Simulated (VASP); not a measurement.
# BaF2 (Fm-3m) in VASP: notebook, part 2 of 2

VASP 6.6.1. The steps go on from the part before.

### 3 Single point, PBE

INCAR reads:

```
SYSTEM = BaF2
PREC     = Accurate       ! precision mode
ENCUT    = 600            ! plane-wave cutoff, eV
EDIFF    = 1E-6           ! SCF threshold, eV
ISMEAR   = 0              ! smearing method
SIGMA    = 0.022          ! smearing width, eV
LREAL    = .False.        ! projectors in reciprocal space
LASPH    = .True.         ! aspherical terms in the spheres
NELM     = 120            ! most SCF steps
ALGO     = Normal         ! electronic algorithm
ISIF     = 2              ! what is computed and relaxed
LWAVE    = .False.        ! write WAVECAR
LCHARG   = .True.         ! write CHGCAR
GGA      = PE             ! functional
LELF     = .True.         ! ELF
LVHAR    = .True.       
NBANDS   = 19             ! bands
GGA_COMPAT= .False.
```

KPOINTS reads:

```
regular mesh
0
Gamma
  8 8 8
  0 0 0
```

POSCAR reads:

```
BaF2
1.0
    0.0000000000      3.1000500000      3.1000500000
    3.1000500000      0.0000000000      3.1000500000
    3.1000500000      3.1000500000      0.0000000000
Ba F
1 2
Direct
    0.0000000000      0.0000000000      0.0000000000
    0.7500000000      0.7500000000      0.7500000000
    0.2500000000      0.2500000000      0.2500000000
```

Potentials or basis: VASP PAW PBE potentials, release 64 (Ba_sv, F).

Run with:

```bash
> cat potpaw_PBE.64/Ba_sv/POTCAR potpaw_PBE.64/F/POTCAR > POTCAR
> mpirun -np 1 vasp_std > vasp.out
```

OUTCAR:

```text
SYSTEM = BaF2
   PREC = Accurate
   ENCUT = 600
   EDIFF = 1E-6
   ISMEAR = 0
   LREAL = .False.
   LASPH = .True.
   NELM = 120
   ISIF = 2
   GGA = PE

 ion  position               nearest neighbor table
   1  0.000  0.000  0.000-   2 2.68   2 2.68   2 2.68   3 2.68   3 2.68   3 2.68   2 2.68   3 2.68

   2  0.750  0.750  0.750-   1 2.68   1 2.68   1 2.68   1 2.68
   3  0.250  0.250  0.250-   1 2.68   1 2.68   1 2.68   1 2.68

  LATTYP: Found a face centered cubic cell.
 ALAT       =     6.2001000000

  Lattice vectors:

 A1 = (   0.0000000000,   3.1000500000,   3.1000500000)
 A2 = (   3.1000500000,   0.0000000000,   3.1000500000)
 A3 = (   3.1000500000,   3.1000500000,   0.0000000000)

Analysis of symmetry for initial positions (statically):
=====================================================================
 Subroutine PRICEL returns:
 Original cell was already a primitive cell.

 Routine SETGRP: Setting up the symmetry group for a
 face centered cubic supercell.

 Subroutine GETGRP returns: Found 48 space group operations
 (whereof 48 operations were pure point group operations)
 out of a pool of 48 trial point group operations.

The static configuration has the point symmetry O_h .

Analysis of symmetry for dynamics (positions and initial velocities):
=====================================================================
 Subroutine PRICEL returns:
 Original cell was already a primitive cell.

 Routine SETGRP: Setting up the symmetry group for a
 face centered cubic supercell.

 Subroutine GETGRP returns: Found 48 space group operations
 (whereof 48 operations were pure point group operations)
 out of a pool of 48 trial point group operations.

The dynamic configuration has the point symmetry O_h .

 Subroutine INISYM returns: Found 48 space group operations
 (whereof 48 operations are pure point group operations),
 and found     1 'primitive' translations

----------------------------------------------------------------------------------------

                                     Primitive cell

  volume of cell :      59.5849

  direct lattice vectors                    reciprocal lattice vectors
     0.000000000  3.100050000  3.100050000    -0.161287721  0.161287721  0.161287721
     3.100050000  0.000000000  3.100050000     0.161287721 -0.161287721  0.161287721
     3.100050000  3.100050000  0.000000000     0.161287721  0.161287721 -0.161287721

  length of vectors
     4.384132754  4.384132754  4.384132754     0.279358528  0.279358528  0.279358528

  position of ions in fractional coordinates (direct lattice)
     0.000000000  0.000000000  0.000000000
     0.750000000  0.750000000  0.750000000
     0.250000000  0.250000000  0.250000000

  ion indices of the primitive-cell ions
   primitive index   ion index
                 1           1
                 2           2
                 3           3

----------------------------------------------------------------------------------------

 KPOINTS: regular mesh

Automatic generation of k-mesh.
 Grid dimensions read from file:
 generate k-points for:    8    8    8

 Generating k-lattice:

  Cartesian coordinates                     Fractional coordinates (reciprocal lattice)
    -0.020160965  0.020160965  0.020160965     0.125000000  0.000000000  0.000000000
     0.020160965 -0.020160965  0.020160965     0.000000000  0.125000000  0.000000000
     0.020160965  0.020160965 -0.020160965     0.000000000  0.000000000  0.125000000

  Length of vectors
     0.034919816  0.034919816  0.034919816

  Shift w.r.t. Gamma in fractional coordinates (k-lattice)
     0.000000000  0.000000000  0.000000000

 Subroutine IBZKPT returns following result:
 ===========================================

 Found     29 irreducible k-points:

 Following reciprocal coordinates:
            Coordinates               Weight
  0.000000  0.000000  0.000000      1.000000
  0.125000  0.000000  0.000000      8.000000
  0.250000  0.000000  0.000000      8.000000
  0.375000  0.000000  0.000000      8.000000
  0.500000  0.000000  0.000000      4.000000
  0.125000  0.125000  0.000000      6.000000
[... 16 lines left out ...]
  0.500000  0.250000  0.125000     48.000000
 -0.375000  0.250000  0.125000     24.000000
 [... further k-points ...]
   k-points           NKPTS =     29   k-points in BZ     NKDIM =     29   number of bands    NBANDS=     19
   number of dos      NEDOS =    301   number of ions     NIONS =      3
   total plane-waves  NPLWV =  46656
   dimension x,y,z NGX =    36 NGY =   36 NGZ =   36
   dimension x,y,z NGXF=    72 NGYF=   72 NGZF=   72
   ions per type =               1   2
   NGX,Y,Z   is equivalent  to a cutoff of  13.65, 13.65, 13.65 a.u.
   NGXF,Y,Z  is equivalent  to a cutoff of  27.30, 27.30, 27.30 a.u.
 SYSTEM =  BaF2
   PREC   = accura    normal or accurate (medium, high low for compatibility)
   ISTART =      0    job   : 0-new  1-cont  2-samecut
   ICHARG =      2    charge: 1-file 2-atom 10-const
   ISPIN  =      1    spin polarized calculation?
   LNONCOLLINEAR =      F non collinear calculations
   LSORBIT =      F    spin-orbit coupling
   LASPH  =      T    aspherical Exc in radial PAW
   ENCUT  =  600.0 eV  44.10 Ry    6.64 a.u.   8.76  8.76  8.76*2*pi/ulx,y,z
   NELM   =    120;   NELMIN=  2; NELMDL= -5     # of ELM steps
   EDIFF  = 0.1E-05   stopping-criterion for ELM
   LREAL  =      F    real-space projection
   EDIFFG = 0.1E-04   stopping-criterion for IOM
   NSW    =      0    number of steps for IOM
   IBRION =     -1    ionic relax: 0-MD 1-quasi-New 2-CG
   NFREE  =      0    steps in history (QN), initial steepest desc. (CG)
   ISIF   =      2    stress and relaxation
   ISYM   =      2    0-nonsym 1-usesym 2-fastsym
   POTIM  = 0.5000    time-step for ionic-motion
   TEBEG  =    0.0;   TEEND  =   0.0 temperature during run
   PSTRESS=    0.0 pullay stress
   NELECT =      24.0000    total number of electrons
   NUPDOWN=      -1.0000    fix difference up-down
   EMIN   =  10.00;   EMAX   =-10.00  energy-range for DOS
   EFERMI =   0.00;   METHOD = LEGACY
   ISMEAR =     0;   SIGMA  =   0.02  broadening in eV -4-tet -1-fermi 0-gaus
   EFERMI_NEDOS =   21; number of points for ismear=-14 and -15
   IALGO  =     38    algorithm
   IMIX   =      4    mixing-type and parameters
     AMIX     =   0.40;   BMIX     =  1.00
     AMIX_MAG =   1.60;   BMIX_MAG =  1.00
  volume/ion in A,a.u.               =      19.86       134.03
  Fermi-wavevector in a.u.,A,eV,Ry     =   1.209019  2.284715 19.888011  1.461728
  Thomas-Fermi vector in A             =   2.344609
   LORBIT       =      0    0 simple, 1 ext, 2 COOP (PROOUT), +10 PAW based schemes
   GGA     = PE    functional components
   LHFCALC =     F    Hartree Fock is set to
   AEXX    =    0.0000 exact exchange contribution
   IVDW    =     0    specifies the selected vdW correction
   LEPSILON=     F    determine dielectric tensor
   LRPA    =     F    only Hartree local field effects (RPA)
 non-spin polarized calculation
 Gauss-broadening in eV      SIGMA  =   0.02
  energy-cutoff  :      600.00
  volume of cell :       59.58
 maximum number of plane-waves:      2012
   NGX = 17   NGY = 17   NGZ = 17

 number of electron      24.0000002 magnetization

 Free energy of the ion-electron system (eV)
  ---------------------------------------------------
  ext. energy  EPLUGINS =         0.00000000
  ---------------------------------------------------
  free energy    TOTEN  =       -17.11273427 eV

  energy without entropy =      -17.11273427  energy(sigma->0) =      -17.11273427

 E-fermi :  -1.8871     XC(G=0):  -8.7007

 val. band max:       -2.0724690513   @ k =  -0.2500   0.2500   0.0000
 cond. band min:       4.6915782691   @ k =   0.0000   0.0000   0.0000
 fundamental gap:      6.7640473204
 Fermi energy:        -1.8871219506

 k-point     1 :       0.0000    0.0000    0.0000
  band No.  band energies     occupation
      1     -25.1717      2.00000
      2     -21.0054      2.00000
      3     -20.9570      2.00000
      4     -10.0092      2.00000
      5     -10.0092      2.00000
      6     -10.0092      2.00000
[... 11 lines left out ...]
     18       9.3134      0.00000
     19      13.3726      0.00000
[... 489 lines left out ...]
      3     -21.1549      2.00000
      4     -10.2953      2.00000
      5     -10.1464      2.00000
      6     -10.1457      2.00000
[... 11 lines left out ...]
     18      10.5128      0.00000
     19      11.8434      0.00000

 [... further k-points ...]

------------------------ aborting loop because EDIFF is reached ----------------------------------------

  FORCE on cell =-STRESS in cart. coord.  units (eV):
  Direction    XX          YY          ZZ          XY          YZ          ZX
  --------------------------------------------------------------------------------------
  -------------------------------------------------------------------------------------
  Total        0.8469416      0.8469416      0.8469416      0.0000000     -0.0000000      0.0000000
  in kB       22.7734031     22.7734031     22.7734031      0.0000000     -0.0000000      0.0000000
  external PRESSURE =      22.7734031 kB  Pullay stress =       0.0000000 kB

 VOLUME and BASIS-vectors are now :
 -----------------------------------------------------------------------------
  energy-cutoff  :      600.00
  volume of cell :       59.58
      direct lattice vectors                 reciprocal lattice vectors
     0.000000000  3.100050000  3.100050000    -0.161287721  0.161287721  0.161287721
     3.100050000  0.000000000  3.100050000     0.161287721 -0.161287721  0.161287721
     3.100050000  3.100050000  0.000000000     0.161287721  0.161287721 -0.161287721

 POSITION                                       TOTAL-FORCE (eV/Angst)
 -----------------------------------------------------------------------------------
      0.00000      0.00000      0.00000        -0.000000      0.000000      0.000000
      4.65008      4.65008      4.65008        -0.000000     -0.000000      0.000000
      1.55002      1.55002      1.55002         0.000000      0.000000     -0.000000
 -----------------------------------------------------------------------------------
    total drift:                                0.000000      0.000000      0.000000

  FREE ENERGIE OF THE ION-ELECTRON SYSTEM (eV)
  ---------------------------------------------------
  free  energy   TOTEN  =       -17.1127342690 eV

  energy  without entropy=      -17.1127342690  energy(sigma->0) =      -17.11273427
```

Wall time 60 s (1 thread of Intel Xeon 8259CL, shared host); peak memory 0.22 GiB.

What came out:

```
Free energy            : -17.1127 eV
Pressure               : 2.3 GPa
Band gap on the k mesh : 6.76 eV (least direct gap 6.84 eV)
```

Levels at points of the mesh, in eV from the valence-band top:
| k point | band 9 | band 10 | band 11 | band 12 | band 13 | band 14 | band 15 | band 16 |
| --- | --- | --- | --- | --- | --- | --- | --- | --- |
| (0.00, 0.00, 0.00) | -1.49 | -0.08 | -0.08 | -0.08 | 6.76 | 9.18 | 9.18 | 11.39 |
| (0.50, 0.00, 0.00) | -0.67 | -0.35 | -0.17 | -0.17 | 9.10 | 9.17 | 9.17 | 9.79 |
| (0.50, 0.50, 0.00) | -0.36 | -0.33 | -0.33 | -0.13 | 7.24 | 9.00 | 10.66 | 11.94 |

Caveat: spin-orbit coupling is left out, which moves the levels of the heavy elements.

### 4 Single point, PBE

INCAR reads:

```
SYSTEM = BaF2
ALGO = Normal
EDIFF = 1E-6
ENCUT = 600
GGA = PE
GGA_COMPAT = .FALSE.
ISIF = 2
ISMEAR = 0
LASPH = .TRUE.
LCHARG = .FALSE.
LREAL = .FALSE.
LWAVE = .FALSE.
NBANDS = 19
NELM = 120
PREC = Accurate
SIGMA = 0.023
```

KPOINTS reads:

```
k-points
0
G
  8 8 8
  0 0 0
```

POSCAR is that of step 3.

Run with:

```bash
> cat potpaw_PBE.64/Ba_sv/POTCAR potpaw_PBE.64/F/POTCAR > POTCAR
> mpirun -np 1 vasp_std > vasp.out
```

It took 49 s on 1 thread of Intel Xeon 8259CL, shared host; peak memory 0.22 GiB.

The run converged. Its results:

```yaml
Free_energy: -17.1127 eV
Pressure: 2.3 GPa
Band_gap_on_the_k_mesh: 6.76 eV (least direct gap 6.84 eV)
```

Levels at points of the mesh, in eV from the valence-band top:
| k point | band 10 | band 11 | band 12 | band 13 | band 14 | band 15 |
| --- | --- | --- | --- | --- | --- | --- |
| (0.00, 0.00, 0.00) | -0.08 | -0.08 | -0.08 | 6.76 | 9.18 | 9.18 |
| (0.50, 0.00, 0.00) | -0.35 | -0.17 | -0.17 | 9.10 | 9.17 | 9.17 |
| (0.50, 0.50, 0.00) | -0.33 | -0.33 | -0.13 | 7.24 | 9.00 | 10.66 |

Caveat: spin-orbit coupling is left out, which moves the levels of the heavy elements. A k mesh can miss the band edges.

### 5 The runs side by side

| smearing | gap on the mesh (eV) | pressure (GPa) |
| --- | --- | --- |
| gaussian 0.021 eV | 6.76 | 2.3 |
| gaussian 0.022 eV | 6.76 | 2.3 |
| gaussian 0.023 eV | 6.76 | 2.3 |

Alike in all rows: task single point; level PBE; potentials or basis VASP PAW PBE potentials, release 64 (Ba_sv, F); no spin polarisation; cell as given; k mesh 8 × 8 × 8; cutoff (eV) 600.

Caveats: spin-orbit coupling is left out, which moves the levels of the heavy elements.

Total energies depend on the potentials used, so only differences within one code and one set of settings carry meaning.
